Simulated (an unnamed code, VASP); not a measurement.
## One calculation of GaP, two programs

```xyz
4
Lattice="1.9424 1.1214 6.4353 -1.9424 1.1214 6.4353 0.0000 -2.2429 6.4353" Properties=species:S:1:pos:R:3 pbc="T T T"
Ga    0.0000    0.0000    8.4094
Ga    0.0000    0.0000   10.8966
P     0.0000    0.0000    1.1102
P     0.0000    0.0000   18.1957
```

Alike in both runs: functional PBE; k mesh 9 × 9 × 9; occupations gaussian, width 0.02 eV; no spin polarisation.

The unnamed code relaxed the structure, and its values are those at the end. VASP's run is a single point on that final structure, the one shown.

|  | VASP | unnamed code |
| --- | --- | --- |
| version | VASP 6.6.1 | unnamed code |
| potentials or method | VASP PAW PBE potentials, release 64 (Ga_d, P) | scalar-relativistic, plane waves, PAW |
| plane-wave cutoff (eV) | 520 | 420 |
| valence electrons in the cell | 36 | 36 |

|  | VASP | unnamed code | unnamed code less VASP |
| --- | --- | --- | --- |
| gap on the k mesh at the Fermi level (eV) | 0.93 | 0.93 | -0.005 |
| least direct gap on the mesh (eV) | 1.14 | 1.14 | +0.007 |
| pressure (GPa) | 0.0 | 0.0 | +0.05 |
| rms of the force components (eV/Å) | 0.016 | 0.001 | -0.0150 |

The functional is the same, so the differences come from potentials, cutoffs and numerics.

Run times:

- unnamed code: 100 s of wall time on 1 thread of an Arm Neoverse N1, started by `dft run input.yaml --threads 1 --pin off --max-ram 2048MiB --backend cpu --events-out ev --progress --plain --runs-dir out`.

Each time is that of a single run on a shared host, so it is rough. The unnamed code's time covers its whole relaxation, of 5 steps. The unnamed code was a development build. These times show the scale of the cost.
